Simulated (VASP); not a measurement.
Runs of VASP 6.6.1 on KI. The structure is cubic, space group Pm-3m (No. 221). The conventional cell has a = 4.291 Å, b = 4.291 Å, c = 4.291 Å, α = 90.00°, β = 90.00°, γ = 90.00°. K (site symmetry m-3m) has 8 I at 3.72 Å and 6 K at 4.29 Å within 4.9 Å. Within 4.9 Å of I (site symmetry m-3m) lie 8 K at 3.72 Å and 6 I at 4.29 Å. 

| level | k mesh | cutoff (eV) | gap on the mesh (eV) | pressure (GPa) |
| --- | --- | --- | --- | --- |
| PBE | 2 × 2 × 2 | 500 | 3.23 | (b) |
| r2SCAN | 2 × 2 × 2 | 550 | 3.94 | 1.8 |
| r2SCAN | 4 × 4 × 4 | 550 | (c) | 0.1 |
| PBE | 6 × 6 × 6 | 500 | 3.33 | (a) |

Alike in all rows: task single point; potentials or basis VASP PAW PBE potentials, release 64 (K_sv, I); no spin polarisation; cell as given; smearing gaussian 0.01 eV.

Q: Fill in the values left out.

A: (a) 0.5; (b) 2.4; (c) 4.04.

Caveats: some runs use coarse meshes; spin-orbit coupling is left out, which moves the levels of the heavy elements; the PAW data sets were made with another functional, which shifts forces and pressure a little (at least some runs).

A k mesh can miss the band edges, and the runs leave out spin-orbit coupling on I.

Wall times with 2 atoms in the input: PBE single point (2 runs), 11 to 18 s each; r2SCAN single point (2 runs), 45 to 78 s each. They ran on one MPI rank of Intel Xeon Platinum 8375C (Ice Lake). Launch command: `mpirun -np 1 vasp_std > vasp.out`. Each time covers all that its run computed. The hosts were shared with other jobs.
